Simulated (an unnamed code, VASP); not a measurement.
## Two plane-wave programs on MoS2

File INCAR:

```
ALGO = Normal
EDIFF = 1E-7
ENCUT = 520
GGA = PE
GGA_COMPAT = False
ISIF = 2
ISMEAR = 0
LASPH = True
LCHARG = False
LMAXMIX = 4
LORBIT = 11
LORBMOM = True
LREAL = False
LSORBIT = True
LWAVE = False
MAGMOM = 0.2 0 -1.29 0 0 0 0 0 0
NBANDS = 39
NELM = 150
PREC = Accurate
SIGMA = 0.05
```

The input KPOINTS:

```
k-points
0
Gamma
  6 6 4
```

POSCAR

```
MoS2
1.0
    3.1479925200     -1.9297820300      0.0000000000
    3.1479925200      1.9297820300      0.0000000000
   -0.0030992400      0.0000000000      4.4393295900
Mo S
1 2
Direct
    0.0000000000      0.0000000000      0.0000000000
    0.6879000000      0.6879000000      0.2889000000
    0.3121000000      0.3121000000      0.7111000000
```

Input for the unnamed code:

```yaml
crystal:
  lattice:
    - [3.14799252, -1.92978203, 0.0]
    - [3.14799252, 1.92978203, 0.0]
    - [-0.00309924, 0.0, 4.43932959]
  atoms:
    - { symbol: Mo, position: [0.0, 0.0, 0.0], spin: 0.3, spin_axis: [0.0, 0.0, 1.0] }
    - { symbol: S, position: [0.6879, 0.6879, 0.2889] }
    - { symbol: S, position: [0.3121, 0.3121, 0.7111] }
basis:
  ecutwfc: 420
  ecutrho_ratio: 4
kpoints:
  mp_grid: { grid: [6, 6, 4] }
hamiltonian:
  xc: pbe
  hubbard:
    sites:
      - { site: 0, l: d, u_eff: 0.0, starting_ns: [{ occupation_matrix: s0 }] }
    occupation_matrices:
      s0:
        spinor_matrix:
          - [[0.97, 0.0], [0.0, 0.0], [0.0, 0.0], [0.0, 0.0], [0.0, 0.0], [0.0, 0.0], [0.0, 0.0], [0.0, 0.0], [0.0, 0.0], [0.0, 0.0]]
          - [[0.0, 0.0], [0.02, 0.0], [0.0, 0.0], [0.0, 0.0], [0.0, 0.0], [0.0, 0.0], [0.0, 0.0], [0.0, 0.0], [0.0, 0.0], [0.0, 0.0]]
          - [[0.0, 0.0], [0.0, 0.0], [0.02, 0.0], [0.0, 0.0], [0.0, 0.0], [0.0, 0.0], [0.0, 0.0], [0.0, 0.0], [0.0, 0.0], [0.0, 0.0]]
          - [[0.0, 0.0], [0.0, 0.0], [0.0, 0.0], [0.02, 0.0], [0.0, 0.0], [0.0, 0.0], [0.0, 0.0], [0.0, 0.0], [0.0, 0.0], [0.0, 0.0]]
          - [[0.0, 0.0], [0.0, 0.0], [0.0, 0.0], [0.0, 0.0], [0.02, 0.0], [0.0, 0.0], [0.0, 0.0], [0.0, 0.0], [0.0, 0.0], [0.0, 0.0]]
          - [[0.0, 0.0], [0.0, 0.0], [0.0, 0.0], [0.0, 0.0], [0.0, 0.0], [0.02, 0.0], [0.0, 0.0], [0.0, 0.0], [0.0, 0.0], [0.0, 0.0]]
          - [[0.0, 0.0], [0.0, 0.0], [0.0, 0.0], [0.0, 0.0], [0.0, 0.0], [0.0, 0.0], [0.97, 0.0], [0.0, 0.0], [0.0, 0.0], [0.0, 0.0]]
          - [[0.0, 0.0], [0.0, 0.0], [0.0, 0.0], [0.0, 0.0], [0.0, 0.0], [0.0, 0.0], [0.0, 0.0], [0.02, 0.0], [0.0, 0.0], [0.0, 0.0]]
          - [[0.0, 0.0], [0.0, 0.0], [0.0, 0.0], [0.0, 0.0], [0.0, 0.0], [0.0, 0.0], [0.0, 0.0], [0.0, 0.0], [0.02, 0.0], [0.0, 0.0]]
          - [[0.0, 0.0], [0.0, 0.0], [0.0, 0.0], [0.0, 0.0], [0.0, 0.0], [0.0, 0.0], [0.0, 0.0], [0.0, 0.0], [0.0, 0.0], [0.02, 0.0]]
    ns_hold: until_converged
scf:
  occupations: { method: gaussian, width: 0.05 }
  lower_state_search: "off"
  max_iter: 150
output:
  forces: true
  stress: true
  eigenvalues: true
  populations: true
  hubbard: { sites: [{ site: 0, l: d }] }
magnetization:
  noncollinear: true
  spin_orbit: true
```

Alike in both runs: task single point; functional PBE; k mesh 6 × 6 × 4; occupations gaussian, width 0.05 eV; non-collinear spin, spin-orbit coupling.

|  | VASP | unnamed code |
| --- | --- | --- |
| version | VASP 6.6.1 | unnamed code |
| potentials or method | VASP PAW PBE potentials, release 64 (Mo_sv, S) | plane waves, PAW |
| plane-wave cutoff (eV) | 520 | 420 |
| valence electrons in the cell | 26 | 26 |

|  | VASP | unnamed code | unnamed code less VASP |
| --- | --- | --- | --- |
| pressure (GPa) | -0.2 | -0.2 | +0.03 |
| traceless stress, the component that is largest in VASP (GPa) | 13.92 | 13.91 | -0.013 |
| rms of the force components (eV/Å) | 0.712 | 0.713 | +0.0006 |
| net moment per atom (μB) | 0.52 | 0.52 | 0.000 |

Atom by atom the forces differ by 0.001 eV/Å (rms over components). The unnamed code's warnings: specified occupation not kept, stress scf threshold loose.

Run times:

|  | unnamed code | VASP |
| --- | --- | --- |
| wall time | 139 s | not given |
| run on | 4 threads | 1 core |
| processor | Arm Neoverse V2 | Intel Xeon 8259CL |
| launch command | `dft run input.yaml --threads 4 --pin off --max-ram 6144MiB --backend cpu --events-out ev --progress --plain --runs-dir out` | `mpirun -np 1 vasp_ncl > vasp.out` |

Each time is that of a single run on a shared host, so it is rough. A run may also have computed things that aren't shown. The unnamed code was a development build.
